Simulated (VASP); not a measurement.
# TlBr (Pm-3m) in VASP: notebook

Aim: see how the results for TlBr move with the level of theory and the settings. Levels: PBE, BLYP+D4. Tasks: relaxation of cell and atoms.

All numbers are computed with VASP 6.6.1; they aren't measurements. Logs are shortened: lines on timing, memory, paths and dates and some standing lists are left out, and cuts for length are marked.

### Step 1. The cell of the first run

It takes space group Pm-3m (No. 221, cubic). Conventional cell: a = 3.980 Å, b = 3.980 Å, c = 3.980 Å, α = 90.00°, β = 90.00°, γ = 90.00°. Tl (site symmetry m-3m) has 8 Br at 3.45 Å and 6 Tl at 3.98 Å within 4.5 Å. Br (site symmetry m-3m) has 8 Tl at 3.45 Å and 6 Br at 3.98 Å within 4.5 Å.

### Step 2. Relaxation of cell and atoms, PBE

INCAR reads:

```
PREC = Accurate
ENCUT = 500
EDIFF = 1E-7
ISMEAR = -1
SIGMA = 0.05
LREAL = False
LASPH = True
NELM = 120
ALGO = Normal
ISIF = 3
LWAVE = False
LCHARG = False
GGA = PE
IBRION = 2
NSW = 80
EDIFFG = -0.02
GGA_COMPAT = False
NELMIN = 4
```

KPOINTS reads:

```
regular mesh
0
Gamma
  7 7 7
```

POSCAR reads:

```
TlBr
1.0
    3.9800000000      0.0000000000      0.0000000000
    0.0000000000      3.9800000000      0.0000000000
    0.0000000000      0.0000000000      3.9800000000
Tl Br
1 1
Direct
    0.0000000000      0.0000000000      0.0000000000
    0.5000000000      0.5000000000      0.5000000000
```

Potentials or basis: VASP PAW PBE potentials, release 64 (Tl_d, Br).

On the command line:

```console
$ cat potpaw_PBE.64/Tl_d/POTCAR potpaw_PBE.64/Br/POTCAR > POTCAR
$ mpirun -np 1 vasp_std > vasp.out
```

OUTCAR:

```text
PREC = Accurate
   ENCUT = 500
   EDIFF = 1E-7
   ISMEAR = -1
   LREAL = False
   LASPH = True
   NELM = 120
   ISIF = 3
   GGA = PE
   IBRION = 2
   NSW = 80
   EDIFFG = -0.02
   NELMIN = 4

 ion  position               nearest neighbor table
   1  0.000  0.000  0.000-   2 3.45   2 3.45   2 3.45   2 3.45   2 3.45   2 3.45   2 3.45   2 3.45

   2  0.500  0.500  0.500-   1 3.45   1 3.45   1 3.45   1 3.45   1 3.45   1 3.45   1 3.45   1 3.45

  LATTYP: Found a simple cubic cell.
 ALAT       =     3.9800000000

  Lattice vectors:

 A1 = (   3.9800000000,   0.0000000000,   0.0000000000)
 A2 = (   0.0000000000,   3.9800000000,   0.0000000000)
 A3 = (   0.0000000000,   0.0000000000,   3.9800000000)

Analysis of symmetry for initial positions (statically):
=====================================================================
 Subroutine PRICEL returns:
 Original cell was already a primitive cell.

 Routine SETGRP: Setting up the symmetry group for a
 simple cubic supercell.

 Subroutine GETGRP returns: Found 48 space group operations
 (whereof 48 operations were pure point group operations)
 out of a pool of 48 trial point group operations.

The static configuration has the point symmetry O_h .

Analysis of symmetry for dynamics (positions and initial velocities):
=====================================================================
 Subroutine PRICEL returns:
 Original cell was already a primitive cell.

 Routine SETGRP: Setting up the symmetry group for a
 simple cubic supercell.

 Subroutine GETGRP returns: Found 48 space group operations
 (whereof 48 operations were pure point group operations)
 out of a pool of 48 trial point group operations.

The dynamic configuration has the point symmetry O_h .

 Subroutine INISYM returns: Found 48 space group operations
 (whereof 48 operations are pure point group operations),
 and found     1 'primitive' translations

----------------------------------------------------------------------------------------

                                     Primitive cell

  volume of cell :      63.0448

  direct lattice vectors                    reciprocal lattice vectors
     3.980000000  0.000000000  0.000000000     0.251256281  0.000000000  0.000000000
     0.000000000  3.980000000  0.000000000     0.000000000  0.251256281  0.000000000
     0.000000000  0.000000000  3.980000000     0.000000000  0.000000000  0.251256281

  length of vectors
     3.980000000  3.980000000  3.980000000     0.251256281  0.251256281  0.251256281

  position of ions in fractional coordinates (direct lattice)
     0.000000000  0.000000000  0.000000000
[... 69 lines left out ...]
   LSORBIT =      F    spin-orbit coupling
   LASPH  =      T    aspherical Exc in radial PAW
   ENCUT  =  500.0 eV  36.75 Ry    6.06 a.u.   7.26  7.26  7.26*2*pi/ulx,y,z
   NELM   =    120;   NELMIN=  4; NELMDL= -5     # of ELM steps
   EDIFF  = 0.1E-06   stopping-criterion for ELM
   LREAL  =      F    real-space projection
   EDIFFG = -.2E-01   stopping-criterion for IOM
   NSW    =     80    number of steps for IOM
   IBRION =      2    ionic relax: 0-MD 1-quasi-New 2-CG
   NFREE  =      1    steps in history (QN), initial steepest desc. (CG)
   ISIF   =      3    stress and relaxation
   ISYM   =      2    0-nonsym 1-usesym 2-fastsym
   POTIM  = 0.5000    time-step for ionic-motion
   TEBEG  =    0.0;   TEEND  =   0.0 temperature during run
   PSTRESS=    0.0 pullay stress
   NELECT =      20.0000    total number of electrons
   NUPDOWN=      -1.0000    fix difference up-down
   EMIN   =  10.00;   EMAX   =-10.00  energy-range for DOS
   EFERMI =   0.00;   METHOD = LEGACY
   ISMEAR =    -1;   SIGMA  =   0.05  broadening in eV -4-tet -1-fermi 0-gaus
   EFERMI_NEDOS =   21; number of points for ismear=-14 and -15
   IALGO  =     38    algorithm
   IMIX   =      4    mixing-type and parameters
     AMIX     =   0.40;   BMIX     =  1.00
     AMIX_MAG =   1.60;   BMIX_MAG =  1.00
  volume/ion in A,a.u.               =      31.52       212.72
  Fermi-wavevector in a.u.,A,eV,Ry     =   1.116525  2.109926 16.961403  1.246628
  Thomas-Fermi vector in A             =   2.253140
   LORBIT       =      0    0 simple, 1 ext, 2 COOP (PROOUT), +10 PAW based schemes
   GGA     = PE    functional components
   LHFCALC =     F    Hartree Fock is set to
   AEXX    =    0.0000 exact exchange contribution
   IVDW    =     0    specifies the selected vdW correction
   LEPSILON=     F    determine dielectric tensor
   LRPA    =     F    only Hartree local field effects (RPA)
 conjugate gradient relaxation of ions
 non-spin polarized calculation
  energy-cutoff  :      500.00
  volume of cell :       63.04
 maximum number of plane-waves:      1614
 NGX is ok and might be reduce to    30
   NGX = 15   NGY = 15   NGZ = 15

--------------------------------------- Ionic step        1  -------------------------------------------

 number of electron      20.0000005 magnetization

 Free energy of the ion-electron system (eV)
  ---------------------------------------------------
  ext. energy  EPLUGINS =         0.00000000
  ---------------------------------------------------
  free energy    TOTEN  =        -5.53277447 eV

  energy without entropy =       -5.53277447  energy(sigma->0) =       -5.53277447

------------------------ aborting loop because EDIFF is reached ----------------------------------------

  FORCE on cell =-STRESS in cart. coord.  units (eV):
  Direction    XX          YY          ZZ          XY          YZ          ZX
  --------------------------------------------------------------------------------------
  -------------------------------------------------------------------------------------
  Total        0.4701987      0.4701987      0.4701987      0.0000000     -0.0000000      0.0000000
  in kB       11.9493081     11.9493081     11.9493081      0.0000000     -0.0000000      0.0000000
  external PRESSURE =      11.9493081 kB  Pullay stress =       0.0000000 kB
[... 59 lines left out ...]
--------------------------------------- Ionic step        3  -------------------------------------------

 number of electron      19.9999998 magnetization

 Free energy of the ion-electron system (eV)
  ---------------------------------------------------
  ext. energy  EPLUGINS =         0.00000000
  ---------------------------------------------------
  free energy    TOTEN  =        -5.54489125 eV

  energy without entropy =       -5.54489125  energy(sigma->0) =       -5.54489125

 E-fermi :   2.7488     XC(G=0):  -8.7138

 val. band max:        1.6819746415   @ k =   0.4286   0.0000   0.0000
 cond. band min:       4.0551710722   @ k =   0.4286   0.0000   0.0000
 fundamental gap:      2.3731964308
 Fermi energy:         2.7488424366

 k-point     1 :       0.0000    0.0000    0.0000
  band No.  band energies     occupation
      1     -11.6088      2.00000
      2      -8.1893      2.00000
      3      -8.1893      2.00000
      4      -8.0388      2.00000
      5      -8.0388      2.00000
      6      -8.0388      2.00000
      7      -2.7065      2.00000
      8       0.7434      2.00000
      9       0.7434      2.00000
     10       0.7434      2.00000
     11       8.8610      0.00000
     12       8.8610      0.00000
     13       8.9755      0.00000
     14       8.9755      0.00000
[... 350 lines left out ...]
  FREE ENERGIE OF THE ION-ELECTRON SYSTEM (eV)
  ---------------------------------------------------
  free  energy   TOTEN  =        -5.5448912517 eV

  energy  without entropy=       -5.5448912516  energy(sigma->0) =       -5.54489125

 reached required accuracy - stopping structural energy minimisation
```

It took 31 s on 1 thread of Intel Xeon Platinum 8259CL at 2.50GHz (Skylake/Cascade Lake), shared host; peak memory 0.18 GiB.

Results:

| Item | Value |
| --- | --- |
| Free energy | -5.5449 eV |
| Relaxed volume | 33.28 Å³/atom |
| Relaxed cell | a = 4.053 Å, b = 4.053 Å, c = 4.053 Å, α = 90.00°, β = 90.00°, γ = 90.00° |
| Space group after relaxing (to 0.1 Å) | Pm-3m (No. 221) |
| Energy gained by relaxing | 6.1 meV/atom |
| Ionic steps | 3 |
| Pressure after relaxing | 0.0 GPa |
| Band gap on the k mesh | 2.37 eV |

The path:
| step | energy change (eV) | largest force (eV/Å) | pressure (GPa) | volume (Å³) |
| --- | --- | --- | --- | --- |
| 1 | 0.0000 | 0.0000 | 1.19 | 63.04 |
| 2 | -0.0106 | 0.0000 | 0.40 | 65.21 |
| 3 | -0.0121 | 0.0000 | -0.04 | 66.57 |

Final structure:
```yaml
crystal:
  lattice:
    - [4.05276, 0.00000, 0.00000]
    - [0.00000, 4.05276, 0.00000]
    - [0.00000, 0.00000, 4.05276]
  atoms:
    - { symbol: Tl, position: [0.00000, 0.00000, 0.00000] }
    - { symbol: Br, position: [0.50000, 0.50000, 0.50000] }
```

Caveat: spin-orbit coupling is left out, which moves the levels of the heavy elements; an odd mesh through Γ misses points on the zone boundary, where band edges can lie.

### Step 3. Relaxation of cell and atoms, BLYP+D4

INCAR reads:

```
SYSTEM = TlBr
PREC = Accurate
ENCUT = 500
EDIFF = 1E-7
ISMEAR = -1
SIGMA = 0.05
LREAL = .FALSE.
LASPH = .TRUE.
NELM = 120
ALGO = Normal
ISIF = 3
LWAVE = .FALSE.
LCHARG = .FALSE.
GGA = B5
ALDAX = 1.0
AGGAX = 1.0
AGGAC = 1.0
ALDAC = 0.0
IVDW = 13
VDW_S6 = 1.0
VDW_S8 = 2.34076671
VDW_A1 = 0.44488865
VDW_A2 = 4.0933009
IBRION = 2
NSW = 80
EDIFFG = -0.01
GGA_COMPAT = .FALSE.
NELMIN = 4
```

KPOINTS reads:

```
regular mesh
0
G
  7 7 7
  0 0 0
```

POSCAR is that of step 2.

Potentials or basis: VASP PAW PBE potentials, release 64 (Tl_d, Br).

On the command line:

```console
$ cat potpaw_PBE.64/Tl_d/POTCAR potpaw_PBE.64/Br/POTCAR > POTCAR
$ mpirun -np 1 vasp_std > vasp.out
```

It took 2.8 min on 1 thread of Intel Xeon Platinum 8259CL at 2.50GHz (Skylake/Cascade Lake), shared host; peak memory 0.18 GiB.

The run converged. Its results:

- Free energy: -6.4272 eV
- Relaxed volume: 35.55 Å³/atom
- Relaxed cell: a = 4.143 Å, b = 4.143 Å, c = 4.143 Å, α = 90.00°, β = 90.00°, γ = 90.00°
- Space group after relaxing (to 0.1 Å): Pm-3m (No. 221)
- Energy gained by relaxing: 168.1 meV/atom
- Ionic steps: 9
- Pressure after relaxing: 0.0 GPa
- Band gap on the k mesh: 2.51 eV
- Dispersion energy per atom: -0.754 eV

Step by step:
```
step  energy change (eV)  largest force (eV/Å)  pressure (GPa)  volume (Å³)
   1              0.0000                0.0000            6.66        63.04
   2             -0.2621                0.0000           -3.57        75.78
   3             -0.3136                0.0000           -2.71        73.20
   4             -0.3152                0.0000            6.41        69.83
   5             -0.3289                0.0000           -1.92        72.15
   6             -0.3361                0.0000            0.31        70.99
   7             -0.3362                0.0000           -0.17        71.15
   8             -0.3354                0.0000            0.97        70.79
   9             -0.3362                0.0000            0.00        71.09
```

Final structure:
```
Tl Br
1.0
     4.14259    0.00000    0.00000
     0.00000    4.14259    0.00000
     0.00000    0.00000    4.14259
Tl Br
1 1
Direct
  0.00000 0.00000 0.00000
  0.50000 0.50000 0.50000
```

Levels at points of the mesh, in eV from the valence-band top:
```tsv
k point	band 8	band 9	band 10	band 11	band 12	band 13
(0.00, 0.00, 0.00)	-0.69	-0.69	-0.69	6.82	6.82	6.82
```

Caveat: the PAW data sets were made with another functional, which shifts forces and pressure a little; spin-orbit coupling is left out, which moves the levels of the heavy elements; an odd mesh through Γ misses points on the zone boundary, where band edges can lie.
